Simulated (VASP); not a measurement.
# Mn (P6_3/mmc) in VASP: further runs

The runs below take Mn through single point, relaxation of cell and atoms, with LDA.

Program: VASP 6.6.1. These are calculated values, not measurements. Logs are shortened: lines on timing, memory, paths and dates and some standing lists are left out, and cuts for length are marked.

## (1) The cell of the first run

It takes space group P6_3/mmc (No. 194, hexagonal). Conventional cell: a = 2.366 Å, b = 2.366 Å, c = 7.624 Å, α = 90.00°, β = 90.00°, γ = 120.00°. Mn (site symmetry -3m) has 12 Mn at 2.34 to 2.37 Å within 3.1 Å. Within 3.1 Å of Mn (site symmetry -6m2) lie 12 Mn at 2.34 to 2.37 Å.

This isn't the form of Mn at room conditions, which is a 58-atom cubic cell.

## (2) Single point, LDA, collinear spin, ferromagnetic start (9.24 Å³/atom)

INCAR reads:

```
  PREC = Accurate
  ENCUT = 520
  EDIFF = 1E-6
  ISMEAR = -1
  SIGMA = 0.05
  LREAL = F
  LASPH = T
  NELM = 150
  ALGO = Normal
  ISIF = 2
  LWAVE = F
  LCHARG = F
  ISPIN = 2
  MAGMOM = 3 3 3 3
  LORBIT = 11
  LMAXMIX = 4
  GGA = CA
  NBANDS = 38
```

KPOINTS reads:

```
Automatic mesh
0
Gamma
  17 17 5
```

POSCAR reads:

```
Mn
1.0
    2.3660964402      0.0000000000      0.0000000000
   -1.1830482201      2.0490996250      0.0000000000
    0.0000000000      0.0000000000      7.6236199259
Mn
4
Direct
    1.0000000000      1.0000000000      1.0000000000
    1.0000000000      0.0000000000      0.5000000000
    0.3333333333      0.6666666667      0.2500000000
    0.6666666667      0.3333333333      0.7500000000
```

Potentials or basis: VASP PAW LDA potentials, release 64 (Mn_pv).

Started as:

```sh
$ cat potpaw_LDA.64/Mn_pv/POTCAR > POTCAR
$ mpirun -np 1 vasp_std > vasp.out
```

OUTCAR:

```text
PREC = Accurate
   ENCUT = 520
   EDIFF = 1E-6
   ISMEAR = -1
   LREAL = F
   LASPH = T
   NELM = 150
   ISIF = 2
   ISPIN = 2
   LORBIT = 11
   GGA = CA

 ion  position               nearest neighbor table
   1  0.000  0.000  0.000-   3 2.34   4 2.34   3 2.34   4 2.34   4 2.34   3 2.34
   2  0.000  0.000  0.500-   3 2.34   4 2.34   3 2.34   4 2.34   4 2.34   3 2.34
   3  0.333  0.667  0.250-   1 2.34   2 2.34   1 2.34   2 2.34   1 2.34   2 2.34
   4  0.667  0.333  0.750-   1 2.34   2 2.34   1 2.34   2 2.34   1 2.34   2 2.34

  LATTYP: Found a hexagonal cell.
 ALAT       =     2.3660964402
 C/A-ratio  =     3.2220241730

  Lattice vectors:

 A1 = (   2.3660964402,   0.0000000000,   0.0000000000)
 A2 = (  -1.1830482201,   2.0490996250,   0.0000000000)
 A3 = (   0.0000000000,   0.0000000000,   7.6236199259)

Analysis of symmetry for initial positions (statically):
=====================================================================
 Subroutine PRICEL returns:
 Original cell was already a primitive cell.

 Routine SETGRP: Setting up the symmetry group for a
 hexagonal supercell.

 Subroutine GETGRP returns: Found 24 space group operations
 (whereof 12 operations were pure point group operations)
 out of a pool of 24 trial point group operations.

The static configuration has the point symmetry D_3d.
 The point group associated with its full space group is D_6h.

Analysis of symmetry for dynamics (positions and initial velocities):
=====================================================================
 Subroutine PRICEL returns:
 Original cell was already a primitive cell.

 Routine SETGRP: Setting up the symmetry group for a
 hexagonal supercell.

 Subroutine GETGRP returns: Found 24 space group operations
 (whereof 12 operations were pure point group operations)
 out of a pool of 24 trial point group operations.

The dynamic configuration has the point symmetry D_3d.
 The point group associated with its full space group is D_6h.

Analysis of structural, dynamic, and magnetic symmetry:
=====================================================================
 Subroutine PRICEL returns:
 Original cell was already a primitive cell.

 Routine SETGRP: Setting up the symmetry group for a
 hexagonal supercell.

 Subroutine GETGRP returns: Found 24 space group operations
 (whereof 12 operations were pure point group operations)
 out of a pool of 24 trial point group operations.

The overall configuration has the point symmetry D_3d.
 The point group associated with its full space group is D_6h.

 Subroutine INISYM returns: Found 24 space group operations
 (whereof 12 operations are pure point group operations),
[... 129 lines left out ...]
   LEPSILON=     F    determine dielectric tensor
   LRPA    =     F    only Hartree local field effects (RPA)
 spin polarized calculation
  energy-cutoff  :      520.00
  volume of cell :       36.96
 maximum number of plane-waves:      1024
 NGX is ok and might be reduce to    18
   NGX =  9   NGY =  9   NGZ = 29

 number of electron      51.9999953 magnetization      -0.0034467

 number of electron      51.9999953 magnetization       0.0003514

 Free energy of the ion-electron system (eV)
  ---------------------------------------------------
  ext. energy  EPLUGINS =         0.00000000
  ---------------------------------------------------
  free energy    TOTEN  =       -40.29980413 eV

  energy without entropy =      -40.26798162  energy(sigma->0) =      -40.28389287

 E-fermi :  12.5516     XC(G=0): -15.3165

 val. band max:       12.5504705823   @ k =   0.2941   0.1765   0.0000
 cond. band min:      12.5538501725   @ k =   0.1765   0.0000   0.2000
 fundamental gap:      0.0033795902
 Fermi energy:        12.5516118275

 spin component 1

 k-point     1 :       0.0000    0.0000    0.0000
  band No.  band energies     occupation
      1     -35.7455      1.00000
      2     -35.1526      1.00000
      3     -35.0624      1.00000
      4     -34.6194      1.00000
      5     -34.6194      1.00000
      6     -34.5379      1.00000
[... 973 lines left out ...]
     37      23.8520      0.00000
     38      28.4040      0.00000

 [... further k-points ...]

 spin component 2

 k-point     1 :       0.0000    0.0000    0.0000
  band No.  band energies     occupation
      1     -35.7454      1.00000
      2     -35.1524      1.00000
      3     -35.0625      1.00000
      4     -34.6193      1.00000
      5     -34.6193      1.00000
      6     -34.5379      1.00000
[... 973 lines left out ...]
     37      23.8520      0.00000
     38      28.4041      0.00000

 [... further k-points ...]

------------------------ aborting loop because EDIFF is reached ----------------------------------------

  FORCE on cell =-STRESS in cart. coord.  units (eV):
  Direction    XX          YY          ZZ          XY          YZ          ZX
  --------------------------------------------------------------------------------------
  -------------------------------------------------------------------------------------
  Total        7.8488404      7.8488404      7.7548840      0.0000000      0.0000000      0.0000000
  in kB      340.2196003    340.2196003    336.1469202      0.0000000      0.0000000      0.0000000
  external PRESSURE =     338.8620402 kB  Pullay stress =       0.0000000 kB

 VOLUME and BASIS-vectors are now :
 -----------------------------------------------------------------------------
  energy-cutoff  :      520.00
  volume of cell :       36.96
      direct lattice vectors                 reciprocal lattice vectors
     2.366096440  0.000000000  0.000000000     0.422637042  0.244009610  0.000000000
    -1.183048220  2.049099625  0.000000000     0.000000000  0.488019220  0.000000000
     0.000000000  0.000000000  7.623619926     0.000000000  0.000000000  0.131171282

 POSITION                                       TOTAL-FORCE (eV/Angst)
 -----------------------------------------------------------------------------------
      0.00000      0.00000      0.00000        -0.000000     -0.000000      0.000000
      0.00000      0.00000      3.81181        -0.000000     -0.000000      0.000000
     -0.00000      1.36607      1.90590         0.000000     -0.000000      0.000000
      1.18305      0.68303      5.71771        -0.000000      0.000000      0.000000
 -----------------------------------------------------------------------------------
    total drift:                                0.000000     -0.000000      0.000000

  FREE ENERGIE OF THE ION-ELECTRON SYSTEM (eV)
  ---------------------------------------------------
  free  energy   TOTEN  =       -40.2998041298 eV

  energy  without entropy=      -40.2679816174  energy(sigma->0) =      -40.28389287

 total charge

# of ion       s       p       d       tot
------------------------------------------
    1        0.491   6.503   5.356  12.350
    2        0.491   6.503   5.356  12.350
    3        0.492   6.504   5.341  12.337
    4        0.492   6.504   5.341  12.337
--------------------------------------------------
tot          1.966  26.014  21.395  49.376

 magnetization (x)

# of ion       s       p       d       tot
------------------------------------------
    1       -0.000  -0.000  -0.000  -0.000
    2       -0.000  -0.000  -0.000  -0.000
    3        0.000   0.000   0.000   0.000
    4        0.000   0.000   0.000   0.000
--------------------------------------------------
tot         -0.000  -0.000   0.000   0.000
```

Run time: 1.8 min. Hardware: 1 thread of Intel Xeon 6975P-C (Granite Rapids), shared host; peak memory 0.27 GiB.

Results:

```
Free energy                                           : -40.2998 eV
Pressure                                              : 33.9 GPa
Band gap on the k mesh                                : zero (filled and empty bands overlap)
Net moment                                            : 0.00 μB per cell
Valence electrons inside the program's atomic spheres : Mn 12.35, 12.34 (each value once)
```

Caveat: the cell stands under pressure.

## (3) Single point, LDA, collinear spin, ferromagnetic start (9.64 Å³/atom)

This run uses another cell than the first one, of 9.64 Å³/atom.

INCAR reads:

```
SYSTEM = Mn
PREC = Accurate ; ENCUT = 520
EDIFF = 1E-7 ; ISMEAR = -1
SIGMA = 0.05 ; LREAL = .FALSE.
LASPH = .TRUE. ; NELM = 150
ALGO = Normal ; ISIF = 2
LWAVE = .FALSE. ; LCHARG = .FALSE.
ISPIN = 2 ; MAGMOM = 3 3 3 3
LORBIT = 11 ; LMAXMIX = 4
NBANDS = 38
```

KPOINTS reads:

```
regular mesh
0
G
  17 17 5
  0 0 0
```

POSCAR reads:

```
Mn
1.0
    2.3999023853      0.0000000000      0.0000000000
   -1.1999511926      2.0783764323      0.0000000000
    0.0000000000      0.0000000000      7.7325434981
Mn
4
Direct
    1.0000000000      1.0000000000      1.0000000000
    1.0000000000      0.0000000000      0.5000000000
    0.3333333333      0.6666666667      0.2500000000
    0.6666666667      0.3333333333      0.7500000000
```

Potentials or basis: VASP PAW LDA potentials, release 64 (Mn_pv).

Started as:

```sh
$ cat potpaw_LDA.64/Mn_pv/POTCAR > POTCAR
$ mpirun -np 1 vasp_std > vasp.out
```

Wall time 2.1 min (1 thread of Intel Xeon 6975P-C (Granite Rapids), shared host); peak memory 0.28 GiB.

The run converged. Its results:

| Property | Result |
| --- | --- |
| Free energy | -40.5441 eV |
| Pressure | 15.3 GPa |
| Band gap on the k mesh | zero (filled and empty bands overlap) |
| Net moment | 0.00 μB per cell |
| Valence electrons inside the program's atomic spheres | Mn 12.24, 12.23 (each value once) |

Stress tensor (GPa, compression positive):
```
15.37  0.00  0.00
 0.00 15.37  0.00
 0.00  0.00 15.09
```

Levels at points of the mesh, in eV from the Fermi level:
Spin up:
| k point | band 24 | band 25 | band 26 | band 27 | band 28 | band 29 |
| --- | --- | --- | --- | --- | --- | --- |
| (0.00, 0.00, 0.00) | -0.92 | -0.92 | -0.83 | -0.83 | 0.25 | 0.25 |
Spin down:
```csv
k point,band 24,band 25,band 26,band 27,band 28,band 29
"(0.00, 0.00, 0.00)",-0.92,-0.92,-0.83,-0.83,0.25,0.25
```

Caveat: the cell stands under pressure.

## (4) Relaxation of cell and atoms, LDA

This run uses another cell than the first one, of 11.75 Å³/atom.

INCAR reads:

```
SYSTEM = Mn
PREC = Accurate
ENCUT = 600
EDIFF = 1E-6
ISMEAR = -1
SIGMA = 0.1
LREAL = .False.
LASPH = .True.
NELM = 60
ALGO = Normal
ISIF = 3
LWAVE = .False.
LCHARG = .False.
GGA = CA
IBRION = 2
NSW = 80
EDIFFG = -0.01
```

KPOINTS reads:

```
Automatic mesh
0
Gamma
  14 14 4
  0 0 0
```

POSCAR reads:

```
Mn
1.0
    2.5517868831      0.0000000000      0.0000000000
   -1.2758934415      2.2099122658      0.0000000000
    0.0000000000      0.0000000000      8.3341359602
Mn
4
Direct
    0.0000000000      0.0000000000      0.0000000000
    0.0000000000      0.0000000000      0.5000000000
    0.3333333333      0.6666666667      0.2500000000
    0.6666666667      0.3333333333      0.7500000000
```

Started as:

```sh
$ cat potpaw_LDA.64/Mn_pv/POTCAR > POTCAR
$ mpirun -np 1 vasp_std > vasp.out
```

It took 11 min on 1 thread of Intel Xeon 8259CL, shared host; peak memory 0.22 GiB.

The run converged. Its results:

```
Free energy                           : -40.6826 eV
Relaxed volume                        : 10.06 Å³/atom
Relaxed cell                          : a = 2.435 Å, b = 2.435 Å, c = 7.839 Å, α = 90.00°, β = 90.00°, γ = 120.00°
Space group after relaxing (to 0.1 Å) : P6_3/mmc (No. 194)
Pressure after relaxing               : 0.1 GPa
Band gap on the k mesh                : zero (bands 26 and 27 overlap by 2.41 eV)
```

Final structure:
```
CELL_PARAMETERS angstrom
2.43454 0.00000 0.00000
-1.21727 2.10837 0.00000
0.00000 0.00000 7.83871
ATOMIC_POSITIONS crystal
Mn 0.00000 0.00000 0.00000
Mn 0.00000 0.00000 0.50000
Mn 0.33333 0.66667 0.25000
Mn 0.66667 0.33333 0.75000
```

Levels at points of the mesh, in eV from the Fermi level:
```tsv
k point	band 23	band 24	band 25	band 26	band 27	band 28	band 29	band 30
(0.00, 0.00, 0.00)	-1.10	-0.86	-0.86	-0.78	-0.78	0.24	0.24	0.74
(0.50, 0.00, 0.00)	-0.58	0.10	0.11	1.54	1.91	1.92	2.03	2.04
(0.00, 0.00, 0.50)	-1.01	-1.01	-1.01	-1.01	-0.59	-0.59	0.53	0.53
(0.50, 0.00, 0.50)	-0.39	-0.39	0.29	0.29	1.41	1.41	1.95	1.95
```

Caveat: the run has no spin polarisation. Spin polarisation is off, so any magnetic state and its effect on volume and gap are missing.
